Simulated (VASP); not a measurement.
Input of a VASP 6.6.1 run:

Contents of INCAR:

```
PREC     = Accurate       # precision mode
ENCUT    = 500            # plane-wave cutoff, eV
EDIFF    = 1E-6           # SCF threshold, eV
ISMEAR   = 0              # smearing method
SIGMA    = 0.05           # smearing width, eV
LREAL    = F              # projectors in reciprocal space
LASPH    = T              # aspherical terms in the spheres
NELM     = 120            # most SCF steps
ALGO     = Normal         # electronic algorithm
ISIF     = 2              # what is computed and relaxed
LWAVE    = F              # write WAVECAR
LCHARG   = F              # write CHGCAR
GGA      = PE             # functional
NBANDS   = 18             # bands
GGA_COMPAT= F
```

The input KPOINTS:

```
Automatic mesh
0
Gamma
  9 9 4
```

The input POSCAR:

```
HfS2
1.0
    3.7982573779      0.0000000000      0.0000000000
   -1.8991286890      3.2893873794      0.0000000000
    0.0000000000      0.0000000000      6.8420286659
Hf S
1 2
Direct
    0.0000000000      0.0000000000      0.0000000000
    0.6666666667      0.3333333333      0.7886160202
    0.3333333333      0.6666666667      0.2113839798
```

Potentials or basis: VASP PAW PBE potentials, release 64 (Hf_pv, S).

Run with:

```bash
$ cat potpaw_PBE.64/Hf_pv/POTCAR potpaw_PBE.64/S/POTCAR > POTCAR
$ mpirun -np 1 vasp_std > vasp.out
```

(1) Estimate the largest force.

(2) What does it give for the band gap on the k mesh?

Results:

(1) 0.732 eV/Å.

(2) 1.53 eV (least direct gap 2.03 eV).

Caveat: the cell differs from its parent crystal (atoms displaced along a vibrational mode, the cell strained); the cell stands under tension; spin-orbit coupling is left out, which moves the levels of the heavy elements; an odd mesh through Γ misses points on the zone boundary, where band edges can lie.

The PBE single point behind this (3 atoms in its input) took 23 s (wall time) on one MPI rank of Intel Xeon 6975P-C (Granite Rapids). The host was shared with other jobs, which can slow a run.
